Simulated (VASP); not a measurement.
A run of VASP 6.6.1 is set up as follows.

INCAR

```
SYSTEM = RbBr
PREC = Accurate
ENCUT = 600
EDIFF = 1E-8
ISMEAR = 0
SIGMA = 0.01
LREAL = .FALSE.
LASPH = .TRUE.
NELM = 80
ALGO = Normal
ISIF = 3
LWAVE = .FALSE.
LCHARG = .TRUE.
GGA = PS
IBRION = 6
NFREE = 2
POTIM = 0.015
NSW = 1
```

File KPOINTS:

```
Automatic mesh
0
G
  6 6 6
  0 0 0
```

Contents of POSCAR:

```
RbBr
1.0
    0.0000000000      3.3013120776      3.3013120776
    3.3013120776      0.0000000000      3.3013120776
    3.3013120776      3.3013120776      0.0000000000
Rb Br
1 1
Direct
    0.0000000000      0.0000000000      0.0000000000
    0.5000000000      0.5000000000      0.5000000000
```

Potentials or basis: VASP PAW PBE potentials, release 64 (Rb_sv, Br).

Run with:

```console
$ cat potpaw_PBE.64/Rb_sv/POTCAR potpaw_PBE.64/Br/POTCAR > POTCAR
$ mpirun -np 1 vasp_std > vasp.out
```

(1) What does it give for the elastic constants C11, C12, C44?

(2) What does it give for the Voigt bulk modulus?

(3) What does it give for the highest phonon frequency at Γ, LO-TO splitting left out?

Answers

(1) 59, 6, 3 GPa.

(2) 24 GPa.

(3) 110 cm⁻¹.

Pressure term: the cell is under a pressure of 2.0 GPa, the mean of the first three numbers on the first "in kB" line of OUTCAR. By the convention of its IBRION = 6 tables, VASP leaves the pressure out of the nine constants of the upper-left block (C11, C12, …, C33). The slopes of stress against strain, which give the moduli and decide stability, include it. So 2.0 GPa was added to those nine, and the others, such as C44, are unchanged. That makes C11 59 GPa in place of 57, and the Voigt bulk modulus 24 GPa in place of 22.

Caveat: the cell is under stress, which shifts elastic constants; the PAW data sets were made with another functional, which shifts forces and pressure a little.

Run time: the PBEsol elastic-constant run behind this (2 atoms in its input) took 13 min on one MPI rank of Intel Xeon Platinum 8488C (Sapphire Rapids). The host was shared with other jobs.
